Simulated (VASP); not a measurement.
# AgPd7 (Fm-3m) in VASP: notebook

AgPd7 is run at these levels: PBEsol; tasks: single point.

Everything below comes from runs of VASP 6.6.1. Logs are shortened: lines on timing, memory, paths and dates and some standing lists are left out, and cuts for length are marked.

## Step 1: The cell of the first run

The structure is cubic, space group Fm-3m (No. 225). Conventional cell: a = 7.894 Å, b = 7.894 Å, c = 7.894 Å, α = 90.00°, β = 90.00°, γ = 90.00°. Within 3.7 Å of Ag (site symmetry m-3m) lie 12 Pd at 2.79 Å. Pd (site symmetry mmm) has 2 Ag at 2.79 Å and 10 Pd at 2.79 Å within 3.7 Å. Pd (site symmetry m-3m) has 12 Pd at 2.79 Å within 3.7 Å.

The cell was generated, and may not be a known phase.

## Step 2: Single point, PBEsol

File INCAR:

```
PREC     = Accurate       # precision mode
ENCUT    = 400            # plane-wave cutoff, eV
EDIFF    = 1E-6           # SCF threshold, eV
ISMEAR   = -1             # smearing method
SIGMA    = 0.0816         # smearing width, eV
LREAL    = F              # projectors in reciprocal space
LASPH    = T              # aspherical terms in the spheres
NELM     = 120            # most SCF steps
ALGO     = Normal         # electronic algorithm
ISIF     = 2              # what is computed and relaxed
LWAVE    = F              # write WAVECAR
LCHARG   = F              # write CHGCAR
GGA      = PS             # functional
NBANDS   = 50             # bands
GGA_COMPAT= F
```

File KPOINTS:

```
regular mesh
0
Gamma
  6 6 6
```

File POSCAR:

```
AgPd7
1.0
    0.0000000000      3.9469666398      3.9469666398
    3.9469666398      0.0000000000      3.9469666398
    3.9469666398      3.9469666398      0.0000000000
Ag Pd
1 7
Direct
    0.0000000000      0.0000000000      0.0000000000
    0.0000000000      0.0000000000      0.5000000000
    0.0000000000      0.5000000000      0.0000000000
    0.0000000000      0.5000000000      0.5000000000
    0.5000000000      0.0000000000      0.0000000000
    0.5000000000      0.0000000000      0.5000000000
    0.5000000000      0.5000000000      0.0000000000
    0.5000000000      0.5000000000      0.5000000000
```

Potentials or basis: VASP PAW PBE potentials, release 64 (Ag, Pd).

Launch:

```sh
$ cat potpaw_PBE.64/Ag/POTCAR potpaw_PBE.64/Pd/POTCAR > POTCAR
$ mpirun -np 1 vasp_std > vasp.out
```

OUTCAR:

```text
PREC = Accurate
   ENCUT = 400
   EDIFF = 1E-6
   ISMEAR = -1
   LREAL = F
   LASPH = T
   NELM = 120
   ISIF = 2
   GGA = PS

 ion  position               nearest neighbor table
   1  0.000  0.000  0.000-   2 2.79   3 2.79   5 2.79   2 2.79   4 2.79   6 2.79   3 2.79   4 2.79
                             7 2.79   5 2.79   6 2.79   7 2.79
   2  0.000  0.000  0.500-   1 2.79   4 2.79   6 2.79   1 2.79   3 2.79   5 2.79   3 2.79   4 2.79
                             8 2.79   5 2.79   6 2.79   8 2.79
   3  0.000  0.500  0.000-   1 2.79   4 2.79   7 2.79   2 2.79   4 2.79   8 2.79   1 2.79   2 2.79
                             5 2.79   5 2.79   7 2.79   8 2.79
   4  0.000  0.500  0.500-   2 2.79   3 2.79   8 2.79   1 2.79   3 2.79   7 2.79   1 2.79   2 2.79
                             6 2.79   6 2.79   7 2.79   8 2.79
   5  0.500  0.000  0.000-   1 2.79   6 2.79   7 2.79   2 2.79   6 2.79   8 2.79   3 2.79   7 2.79
                             8 2.79   1 2.79   2 2.79   3 2.79
   6  0.500  0.000  0.500-   2 2.79   5 2.79   8 2.79   1 2.79   5 2.79   7 2.79   4 2.79   7 2.79
                             8 2.79   1 2.79   2 2.79   4 2.79
   7  0.500  0.500  0.000-   3 2.79   5 2.79   8 2.79   4 2.79   6 2.79   8 2.79   1 2.79   5 2.79
                             6 2.79   1 2.79   3 2.79   4 2.79
   8  0.500  0.500  0.500-   4 2.79   6 2.79   7 2.79   3 2.79   5 2.79   7 2.79   2 2.79   5 2.79
                             6 2.79   2 2.79   3 2.79   4 2.79

  LATTYP: Found a face centered cubic cell.
 ALAT       =     7.8939332796

  Lattice vectors:

 A1 = (   0.0000000000,   3.9469666398,   3.9469666398)
 A2 = (   3.9469666398,   0.0000000000,   3.9469666398)
 A3 = (   3.9469666398,   3.9469666398,   0.0000000000)

Analysis of symmetry for initial positions (statically):
=====================================================================
 Subroutine PRICEL returns:
 Original cell was already a primitive cell.

 Routine SETGRP: Setting up the symmetry group for a
 face centered cubic supercell.

 Subroutine GETGRP returns: Found 48 space group operations
 (whereof 48 operations were pure point group operations)
 out of a pool of 48 trial point group operations.

The static configuration has the point symmetry O_h .

Analysis of symmetry for dynamics (positions and initial velocities):
=====================================================================
 Subroutine PRICEL returns:
 Original cell was already a primitive cell.
[... 114 lines left out ...]
   NSW    =      0    number of steps for IOM
   IBRION =     -1    ionic relax: 0-MD 1-quasi-New 2-CG
   NFREE  =      0    steps in history (QN), initial steepest desc. (CG)
   ISIF   =      2    stress and relaxation
   ISYM   =      2    0-nonsym 1-usesym 2-fastsym
   POTIM  = 0.5000    time-step for ionic-motion
   TEBEG  =    0.0;   TEEND  =   0.0 temperature during run
   PSTRESS=    0.0 pullay stress
   NELECT =      81.0000    total number of electrons
   NUPDOWN=      -1.0000    fix difference up-down
   EMIN   =  10.00;   EMAX   =-10.00  energy-range for DOS
   EFERMI =   0.00;   METHOD = LEGACY
   ISMEAR =    -1;   SIGMA  =   0.08  broadening in eV -4-tet -1-fermi 0-gaus
   EFERMI_NEDOS =   21; number of points for ismear=-14 and -15
   IALGO  =     38    algorithm
   IMIX   =      4    mixing-type and parameters
     AMIX     =   0.40;   BMIX     =  1.00
     AMIX_MAG =   1.60;   BMIX_MAG =  1.00
  volume/ion in A,a.u.               =      15.37       103.74
  Fermi-wavevector in a.u.,A,eV,Ry     =   1.424393  2.691712 27.604783  2.028894
  Thomas-Fermi vector in A             =   2.544888
   LORBIT       =      0    0 simple, 1 ext, 2 COOP (PROOUT), +10 PAW based schemes
   GGA     = PS    functional components
   LHFCALC =     F    Hartree Fock is set to
   AEXX    =    0.0000 exact exchange contribution
   IVDW    =     0    specifies the selected vdW correction
   LEPSILON=     F    determine dielectric tensor
   LRPA    =     F    only Hartree local field effects (RPA)
 non-spin polarized calculation
  energy-cutoff  :      400.00
  volume of cell :      122.98
 maximum number of plane-waves:      2252
   NGX = 19   NGY = 19   NGZ = 19

 number of electron      80.9999945 magnetization

 Free energy of the ion-electron system (eV)
  ---------------------------------------------------
  ext. energy  EPLUGINS =         0.00000000
  ---------------------------------------------------
  free energy    TOTEN  =       -45.20490830 eV

  energy without entropy =      -44.93459334  energy(sigma->0) =      -45.06975082

 E-fermi :   8.8974     XC(G=0): -13.1100

 val. band max:        8.8947674416   @ k =  -0.3333   0.5000   0.1667
 cond. band min:       8.9018077771   @ k =   0.5000   0.3333   0.1667
 fundamental gap:      0.0070403355
 Fermi energy:         8.8973924237

 k-point     1 :       0.0000    0.0000    0.0000
  band No.  band energies     occupation
      1       1.8967      2.00000
      2       3.5564      2.00000
      3       3.5564      2.00000
      4       3.5656      2.00000
      5       3.5656      2.00000
      6       3.5656      2.00000
[... 837 lines left out ...]
     49      17.9105      0.00000
     50      17.9381      0.00000

------------------------ aborting loop because EDIFF is reached ----------------------------------------

  FORCE on cell =-STRESS in cart. coord.  units (eV):
  Direction    XX          YY          ZZ          XY          YZ          ZX
  --------------------------------------------------------------------------------------
  -------------------------------------------------------------------------------------
  Total       -5.7418522     -5.7418522     -5.7418522     -0.0000000     -0.0000000      0.0000000
  in kB      -74.8069984    -74.8069984    -74.8069984     -0.0000000     -0.0000000      0.0000000
  external PRESSURE =     -74.8069984 kB  Pullay stress =       0.0000000 kB

 VOLUME and BASIS-vectors are now :
 -----------------------------------------------------------------------------
  energy-cutoff  :      400.00
  volume of cell :      122.98
      direct lattice vectors                 reciprocal lattice vectors
     0.000000000  3.946966640  3.946966640    -0.126679561  0.126679561  0.126679561
     3.946966640  0.000000000  3.946966640     0.126679561 -0.126679561  0.126679561
     3.946966640  3.946966640  0.000000000     0.126679561  0.126679561 -0.126679561

 POSITION                                       TOTAL-FORCE (eV/Angst)
 -----------------------------------------------------------------------------------
      0.00000      0.00000      0.00000         0.000000     -0.000000      0.000000
      1.97348      1.97348      0.00000         0.000000     -0.000000      0.000000
      1.97348      0.00000      1.97348         0.000000     -0.000000      0.000000
      3.94697      1.97348      1.97348        -0.000000     -0.000000      0.000000
      0.00000      1.97348      1.97348        -0.000000     -0.000000      0.000000
      1.97348      3.94697      1.97348         0.000000      0.000000     -0.000000
      1.97348      1.97348      3.94697        -0.000000     -0.000000     -0.000000
      3.94697      3.94697      3.94697         0.000000      0.000000     -0.000000
 -----------------------------------------------------------------------------------
    total drift:                                0.000000      0.000000      0.000000

  FREE ENERGIE OF THE ION-ELECTRON SYSTEM (eV)
  ---------------------------------------------------
  free  energy   TOTEN  =       -45.2049082963 eV

  energy  without entropy=      -44.9345933434  energy(sigma->0) =      -45.06975082
```

Run time: 88 s. Hardware: 1 thread of Intel Xeon 8481C, shared host; peak memory 0.22 GiB.

Results:

| Quantity | Value |
| --- | --- |
| Free energy | -45.2049 eV |
| Pressure | -7.5 GPa |
| Band gap on the k mesh | zero (an odd number of electrons rules out a gap without spin polarisation) |

Levels at points of the mesh, in eV from the Fermi level:
```csv
k point,band 38,band 39,band 40,band 41,band 42,band 43
"(0.00, 0.00, 0.00)",0.17,0.31,0.31,0.31,0.90,0.90
"(0.50, 0.00, 0.00)",-0.46,0.09,0.09,0.10,0.12,3.13
"(0.50, 0.50, 0.00)",-1.11,-0.82,-0.57,-0.16,0.31,1.92
```

Caveat: the cell stands under tension; the PAW data sets were made with another functional, which shifts forces and pressure a little.

## Step 3: Single point, PBEsol

File INCAR:

```
SYSTEM = AgPd7
ALGO     = Normal         ! electronic algorithm
EDIFF    = 1E-6           ! SCF threshold, eV
ENCUT    = 400            ! plane-wave cutoff, eV
GGA      = PS             ! functional
GGA_COMPAT= .FALSE.      
ISIF     = 2              ! what is computed and relaxed
ISMEAR   = -1             ! smearing method
LASPH    = .TRUE.         ! aspherical terms in the spheres
LCHARG   = .FALSE.        ! write CHGCAR
LREAL    = .FALSE.        ! projectors in reciprocal space
LWAVE    = .FALSE.        ! write WAVECAR
NBANDS   = 50             ! bands
NELM     = 120            ! most SCF steps
PREC     = Accurate       ! precision mode
SIGMA    = 0.0816         ! smearing width, eV
```

File KPOINTS:

```
k-points
0
G
  6 6 6
  0 0 0
```

POSCAR is that of step 2.

Potentials or basis: VASP PAW PBE potentials, release 64 (Ag, Pd).

Launch:

```sh
$ cat potpaw_PBE.64/Ag/POTCAR potpaw_PBE.64/Pd/POTCAR > POTCAR
$ mpirun -np 1 vasp_std > vasp.out
```

It took 74 s on 1 thread of Intel Xeon 8481C, shared host; peak memory 0.22 GiB.

Results (log left out):

| Item | Value |
| --- | --- |
| Free energy | -45.2049 eV |
| Pressure | -7.5 GPa |
| Band gap on the k mesh | zero (an odd number of electrons rules out a gap without spin polarisation) |

Levels at points of the mesh, in eV from the Fermi level:
```tsv
k point	band 38	band 39	band 40	band 41	band 42	band 43
(0.00, 0.00, 0.00)	0.17	0.31	0.31	0.31	0.90	0.90
(0.50, 0.00, 0.00)	-0.46	0.09	0.09	0.10	0.12	3.13
(0.50, 0.50, 0.00)	-1.11	-0.82	-0.57	-0.16	0.31	1.92
```

Caveat: the cell stands under tension; the PAW data sets were made with another functional, which shifts forces and pressure a little.
